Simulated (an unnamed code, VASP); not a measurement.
**One calculation of LiW16, two programs**

```
W Li
1.0
     6.32000    0.00000    0.00000
     0.00000    6.32000    0.00000
     0.00000    0.00000    6.32000
W Li
16 1
Direct
  0.99973 0.00288 0.99624
  0.49973 0.99605 0.98942
  0.99973 0.51101 0.99617
  0.99973 0.00290 0.50426
  0.30605 0.25683 0.25025
  0.49973 0.51770 0.98945
  0.49973 0.99607 0.51109
  0.69337 0.25683 0.25024
  0.99973 0.51100 0.50436
  0.24855 0.75688 0.25025
  0.24856 0.25689 0.75026
  0.49973 0.51770 0.51104
  0.75090 0.75688 0.25025
  0.75090 0.25691 0.75026
  0.24786 0.75692 0.75026
  0.75159 0.75690 0.75026
  0.99971 0.25715 0.25024
```

Alike in both runs: functional PBE; k mesh 3 × 3 × 3; occupations gaussian, width 0.15 eV; no spin polarisation.

The unnamed code relaxed the structure, and its values are those at the end. VASP's run is a single point on that final structure, the one shown.

```csv
,VASP,unnamed code
version,VASP 6.6.1,unnamed code
potentials or method,"VASP PAW PBE potentials, release 64 (W_sv, Li_sv)","scalar-relativistic, plane waves, PAW"
plane-wave cutoff (eV),520,420
valence electrons in the cell,227,227
```

```csv
,VASP,unnamed code,unnamed code less VASP
rms of the force components (eV/Å),0.015,0.002,-0.0127
```

Spin-orbit coupling is off throughout. Noted on VASP's run: the cutoff is under 1.25 times that of the potentials, so the pressure is a little rough.

Run times:

- unnamed code: 101 s of wall time on 4 threads of an Arm Neoverse V1, started by `dft run input.yaml --threads 4 --pin off --max-ram 10240MiB --backend cpu --events-out ev --progress --plain --runs-dir out`.

Each run was timed once on a host shared with other jobs, which can slow it. The unnamed code's time covers its whole relaxation, of 8 steps. The unnamed code was a development build. These times show the scale of the cost.
